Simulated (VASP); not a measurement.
# AlB2N3 (P-1) in VASP: single point with PBE

Aim: the single point of AlB2N3 with PBE.

All numbers are computed with VASP 6.6.1; they aren't measurements. Logs are shortened: lines on timing, memory, paths and dates and some standing lists are left out, and cuts for length are marked.

### 1 The cell of the first run

The typed cell holds 12 atoms: a = 4.666 Å, b = 4.666 Å, c = 7.037 Å, α = 87.18°, β = 90.63°, γ = 60.24°.

### 2 Single point, PBE

INCAR

```
SYSTEM = AlB2N3
PREC = Accurate
ENCUT = 520
EDIFF = 1E-6
ISMEAR = 0
SIGMA = 0.02
LREAL = .FALSE.
LASPH = .TRUE.
NELM = 60
ALGO = Normal
ISIF = 2
LWAVE = .FALSE.
LCHARG = .FALSE.
GGA = PE
NBANDS = 36
```

KPOINTS

```
Automatic mesh
0
G
  6 6 4
  0 0 0
```

POSCAR

```
AlB2N3
1.0
    4.6655735709      0.0002536459     -0.0339690260
    2.3160624910      4.0505264021      0.0337441055
   -0.0258617840      0.3546153617      7.0278893718
Al B N
2 4 6
Direct
    0.1895808619      0.8159796048      0.8585946426
    0.8104191381      0.1840203952      0.1414053574
    0.4974297404      0.1705636817      0.7922264089
    0.8376204372      0.5107694932      0.7922304209
    0.1623795628      0.4892305068      0.2077695791
    0.5025702596      0.8294363183      0.2077735911
    0.4502892165      0.1607414402      0.2192510232
    0.2128249522      0.7810219688      0.1543423427
    0.8306411485      0.5409766120      0.2196679696
    0.1693588515      0.4590233880      0.7803320304
    0.7871750478      0.2189780312      0.8456576573
    0.5497107835      0.8392585598      0.7807489768
```

Potentials or basis: VASP PAW PBE potentials, release 64 (Al, B, N).

Run with:

```bash
$ cat potpaw_PBE.64/Al/POTCAR potpaw_PBE.64/B/POTCAR potpaw_PBE.64/N/POTCAR > POTCAR
$ mpirun -np 1 vasp_std > vasp.out
```

OUTCAR:

```text
SYSTEM = AlB2N3
   PREC = Accurate
   ENCUT = 520
   EDIFF = 1E-6
   ISMEAR = 0
   LREAL = .FALSE.
   LASPH = .TRUE.
   NELM = 60
   ISIF = 2
   GGA = PE

 ion  position               nearest neighbor table
   1  0.190  0.816  0.859-  12 1.82  10 1.83  11 1.88   8 2.08   3 2.69   4 2.69   4 2.70   3 2.70
                             2 2.73
   2  0.810  0.184  0.141-   7 1.82   9 1.83   8 1.88  11 2.08   6 2.69   5 2.69   5 2.70   6 2.70
                             1 2.73
   3  0.497  0.171  0.792-  12 1.45  10 1.45  11 1.52   1 2.69   1 2.70
   4  0.838  0.511  0.792-  10 1.45  12 1.45  11 1.52   1 2.69   1 2.70
   5  0.162  0.489  0.208-   9 1.45   7 1.45   8 1.52   2 2.69   2 2.70
   6  0.503  0.829  0.208-   7 1.45   9 1.45   8 1.52   2 2.69   2 2.70
   7  0.450  0.161  0.219-   6 1.45   5 1.45   2 1.82
   8  0.213  0.781  0.154-   5 1.52   6 1.52   2 1.88   1 2.08
   9  0.831  0.541  0.220-   5 1.45   6 1.45   2 1.83
  10  0.169  0.459  0.780-   4 1.45   3 1.45   1 1.83
  11  0.787  0.219  0.846-   4 1.52   3 1.52   1 1.88   2 2.08
  12  0.550  0.839  0.781-   3 1.45   4 1.45   1 1.82

  LATTYP: Found a triclinic cell.
 ALAT       =     4.6828940606
 B/A-ratio  =     0.9963277359
 C/A-ratio  =     1.5026771397
 COS(alpha) =     0.0109436314
 COS(beta)  =     0.0598711701
 COS(gamma) =     0.5017669795

  Lattice vectors:

 A1 = (  -2.3495110799,   4.0502727562,   0.0677131315)
 A2 = (  -4.6655735709,  -0.0002536459,   0.0339690260)
 A3 = (  -0.0258617840,   0.3546153617,   7.0278893718)

Analysis of symmetry for initial positions (statically):
=====================================================================
 Subroutine PRICEL returns:
 Original cell was already a primitive cell.

 Routine SETGRP: Setting up the symmetry group for a
 triclinic supercell.

 Subroutine GETGRP returns: Found  2 space group operations
 (whereof  2 operations were pure point group operations)
 out of a pool of  2 trial point group operations.

The static configuration has the point symmetry S_2 .

Analysis of symmetry for dynamics (positions and initial velocities):
=====================================================================
 Subroutine PRICEL returns:
 Original cell was already a primitive cell.

 Routine SETGRP: Setting up the symmetry group for a
 triclinic supercell.

 Subroutine GETGRP returns: Found  2 space group operations
 (whereof  2 operations were pure point group operations)
 out of a pool of  2 trial point group operations.

The dynamic configuration has the point symmetry S_2 .

 Subroutine INISYM returns: Found  2 space group operations
 (whereof  2 operations are pure point group operations),
 and found     1 'primitive' translations

----------------------------------------------------------------------------------------

                                     Primitive cell

  volume of cell :     132.7218

  direct lattice vectors                    reciprocal lattice vectors
     4.665573571  0.000253646 -0.033969026     0.214393389 -0.122646759  0.006977489
     2.316062491  4.050526402  0.033744106    -0.000104192  0.247044918 -0.012465850
    -0.025861784  0.354615362  7.027889372     0.001036762 -0.001778984  0.142383810

  length of vectors
     4.665697237  4.666052749  7.036877852     0.247093986  0.247359253  0.142398698

  position of ions in fractional coordinates (direct lattice)
     0.189580862  0.815979605  0.858594643
     0.810419138  0.184020395  0.141405357
     0.497429740  0.170563682  0.792226409
     0.837620437  0.510769493  0.792230421
     0.162379563  0.489230507  0.207769579
     0.502570260  0.829436318  0.207773591
     0.450289217  0.160741440  0.219251023
     0.212824952  0.781021969  0.154342343
     0.830641148  0.540976612  0.219667970
     0.169358852  0.459023388  0.780332030
     0.787175048  0.218978031  0.845657657
     0.549710783  0.839258560  0.780748977

  ion indices of the primitive-cell ions
   primitive index   ion index
                 1           1
                 2           2
                 3           3
                 4           4
                 5           5
                 6           6
                 7           7
                 8           8
                 9           9
                10          10
                11          11
                12          12

----------------------------------------------------------------------------------------

 KPOINTS: Automatic mesh

Automatic generation of k-mesh.
 Grid dimensions read from file:
 generate k-points for:    6    6    4

 Generating k-lattice:

  Cartesian coordinates                     Fractional coordinates (reciprocal lattice)
     0.035732231 -0.020441126  0.001162915     0.166666667  0.000000000  0.000000000
    -0.000017365  0.041174153 -0.002077642     0.000000000  0.166666667 -0.000000000
     0.000259191 -0.000444746  0.035595953     0.000000000 -0.000000000  0.250000000

  Length of vectors
     0.041182331  0.041226542  0.035599674

  Shift w.r.t. Gamma in fractional coordinates (k-lattice)
     0.000000000  0.000000000  0.000000000

 Subroutine IBZKPT returns following result:
 ===========================================

 Found     76 irreducible k-points:

 Following reciprocal coordinates:
            Coordinates               Weight
  0.000000  0.000000  0.000000      1.000000
  0.166667 -0.000000 -0.000000      2.000000
  0.333333 -0.000000  0.000000      2.000000
  0.500000 -0.000000 -0.000000      1.000000
  0.000000  0.166667  0.000000      2.000000
  0.166667  0.166667  0.000000      2.000000
[... 16 lines left out ...]
  0.333333 -0.000000  0.250000      2.000000
  0.500000 -0.000000  0.250000      2.000000
 [... further k-points ...]
   k-points           NKPTS =     76   k-points in BZ     NKDIM =     76   number of bands    NBANDS=     36
   number of dos      NEDOS =    301   number of ions     NIONS =     12
   total plane-waves  NPLWV =  69984
   dimension x,y,z NGX =    36 NGY =   36 NGZ =   54
   dimension x,y,z NGXF=    72 NGYF=   72 NGZF=  108
   ions per type =               2   4   6
   NGX,Y,Z   is equivalent  to a cutoff of  12.83, 12.83, 12.76 a.u.
   NGXF,Y,Z  is equivalent  to a cutoff of  25.65, 25.65, 25.51 a.u.
 SYSTEM =  AlB2N3
   PREC   = accura    normal or accurate (medium, high low for compatibility)
   ISTART =      0    job   : 0-new  1-cont  2-samecut
   ICHARG =      2    charge: 1-file 2-atom 10-const
   ISPIN  =      1    spin polarized calculation?
   LNONCOLLINEAR =      F non collinear calculations
   LSORBIT =      F    spin-orbit coupling
   LASPH  =      T    aspherical Exc in radial PAW
   ENCUT  =  520.0 eV  38.22 Ry    6.18 a.u.   8.68  8.68 13.08*2*pi/ulx,y,z
   NELM   =     60;   NELMIN=  2; NELMDL= -5     # of ELM steps
   EDIFF  = 0.1E-05   stopping-criterion for ELM
   LREAL  =      F    real-space projection
   EDIFFG = 0.1E-04   stopping-criterion for IOM
   NSW    =      0    number of steps for IOM
   IBRION =     -1    ionic relax: 0-MD 1-quasi-New 2-CG
   NFREE  =      0    steps in history (QN), initial steepest desc. (CG)
   ISIF   =      2    stress and relaxation
   ISYM   =      2    0-nonsym 1-usesym 2-fastsym
   POTIM  = 0.5000    time-step for ionic-motion
   TEBEG  =    0.0;   TEEND  =   0.0 temperature during run
   PSTRESS=    0.0 pullay stress
   NELECT =      48.0000    total number of electrons
   NUPDOWN=      -1.0000    fix difference up-down
   EMIN   =  10.00;   EMAX   =-10.00  energy-range for DOS
   EFERMI =   0.00;   METHOD = LEGACY
   ISMEAR =     0;   SIGMA  =   0.02  broadening in eV -4-tet -1-fermi 0-gaus
   EFERMI_NEDOS =   21; number of points for ismear=-14 and -15
   IALGO  =     38    algorithm
   IMIX   =      4    mixing-type and parameters
     AMIX     =   0.40;   BMIX     =  1.00
     AMIX_MAG =   1.60;   BMIX_MAG =  1.00
  volume/ion in A,a.u.               =      11.06        74.64
  Fermi-wavevector in a.u.,A,eV,Ry     =   1.166383  2.204144 18.510030  1.360449
  Thomas-Fermi vector in A             =   2.302897
   LORBIT       =      0    0 simple, 1 ext, 2 COOP (PROOUT), +10 PAW based schemes
   GGA     = PE    functional components
   LHFCALC =     F    Hartree Fock is set to
   AEXX    =    0.0000 exact exchange contribution
   IVDW    =     0    specifies the selected vdW correction
   LEPSILON=     F    determine dielectric tensor
   LRPA    =     F    only Hartree local field effects (RPA)
 non-spin polarized calculation
 Gauss-broadening in eV      SIGMA  =   0.02
  energy-cutoff  :      520.00
  volume of cell :      132.72
 maximum number of plane-waves:      3596
   NGX = 17   NGY = 17   NGZ = 27

 number of electron      48.0000001 magnetization

 Free energy of the ion-electron system (eV)
  ---------------------------------------------------
  ext. energy  EPLUGINS =         0.00000000
  ---------------------------------------------------
  free energy    TOTEN  =       -97.38761933 eV

  energy without entropy =      -97.38761933  energy(sigma->0) =      -97.38761933

 E-fermi :   2.7745     XC(G=0):  -9.3507

 val. band max:        2.6829846381   @ k =   0.0000   0.0000   0.5000
 cond. band min:       6.3833150077   @ k =   0.0000   0.0000   0.5000
 fundamental gap:      3.7003303696
 Fermi energy:         2.7744632572

 k-point     1 :       0.0000    0.0000    0.0000
  band No.  band energies     occupation
      1     -14.4800      2.00000
      2     -13.7460      2.00000
      3     -11.3235      2.00000
      4     -11.2149      2.00000
      5     -11.0375      2.00000
      6     -10.9901      2.00000
[... 28 lines left out ...]
     35      12.4584      0.00000
     36      13.0346      0.00000
[... 866 lines left out ...]
      6     -11.3212      2.00000
[... 28 lines left out ...]
     35      12.2118      0.00000
     36      12.5276      0.00000

 [... further k-points ...]

------------------------ aborting loop because EDIFF is reached ----------------------------------------

  FORCE on cell =-STRESS in cart. coord.  units (eV):
  Direction    XX          YY          ZZ          XY          YZ          ZX
  --------------------------------------------------------------------------------------
  -------------------------------------------------------------------------------------
  Total        0.0212116      0.0104143     -0.1063650      0.0077343     -0.0068008      0.0030860
  in kB        0.2560597      0.1257181     -1.2840052      0.0933656     -0.0820977      0.0372535
  external PRESSURE =      -0.3007425 kB  Pullay stress =       0.0000000 kB

 VOLUME and BASIS-vectors are now :
 -----------------------------------------------------------------------------
  energy-cutoff  :      520.00
  volume of cell :      132.72
      direct lattice vectors                 reciprocal lattice vectors
     4.665573571  0.000253646 -0.033969026     0.214393389 -0.122646759  0.006977489
     2.316062491  4.050526402  0.033744106    -0.000104192  0.247044918 -0.012465850
    -0.025861784  0.354615362  7.027889372     0.001036762 -0.001778984  0.142383810

 POSITION                                       TOTAL-FORCE (eV/Angst)
 -----------------------------------------------------------------------------------
      2.75216      3.60967      6.05520        -0.004887      0.008827     -0.000007
      4.20362      0.79573      0.97246         0.004887     -0.008827      0.000007
      2.69534      0.97193      5.55654        -0.003742     -0.000929     -0.004644
      5.07047      2.35003      5.55649         0.002195      0.001561     -0.008081
      1.88531      2.05536      1.47117        -0.002195     -0.001561      0.008081
      4.26043      3.43346      1.47113         0.003742      0.000929      0.004644
      2.46747      0.72895      1.53100         0.012658     -0.000652     -0.009038
      2.79785      3.21834      1.10383        -0.009283      0.015124     -0.013876
      5.12267      2.26935      1.53384        -0.006755     -0.011127     -0.009157
      1.83310      2.13605      5.49382         0.006755      0.011127      0.009157
      4.15792      1.18706      5.92384         0.009283     -0.015124      0.013876
      4.48830      3.67644      5.49666        -0.012658      0.000652      0.009038
 -----------------------------------------------------------------------------------
    total drift:                                0.000000     -0.000000      0.000000

  FREE ENERGIE OF THE ION-ELECTRON SYSTEM (eV)
  ---------------------------------------------------
  free  energy   TOTEN  =       -97.3876193304 eV

  energy  without entropy=      -97.3876193304  energy(sigma->0) =      -97.38761933
```

It took 6.7 min on 1 thread of Intel Xeon Platinum 8375C at 2.90GHz (Ice Lake), shared host; peak memory 0.44 GiB.

What came out:

| Property | Result |
| --- | --- |
| Free energy | -97.3876 eV |
| Pressure | 0.0 GPa |
| Largest force | 0.023 eV/Å |
| Band gap on the k mesh | 3.70 eV, direct |

Forces on the atoms (eV/Å):
```
Al  -0.005  0.009  0.000
Al   0.005 -0.009  0.000
B   -0.004 -0.001 -0.005
B    0.002  0.002 -0.008
B   -0.002 -0.002  0.008
B    0.004  0.001  0.005
N    0.013 -0.001 -0.009
N   -0.009  0.015 -0.014
N   -0.007 -0.011 -0.009
N    0.007  0.011  0.009
N    0.009 -0.015  0.014
N   -0.013  0.001  0.009
```

A k mesh can miss the band edges. As with any semilocal functional, this PBE gap is likely too small.
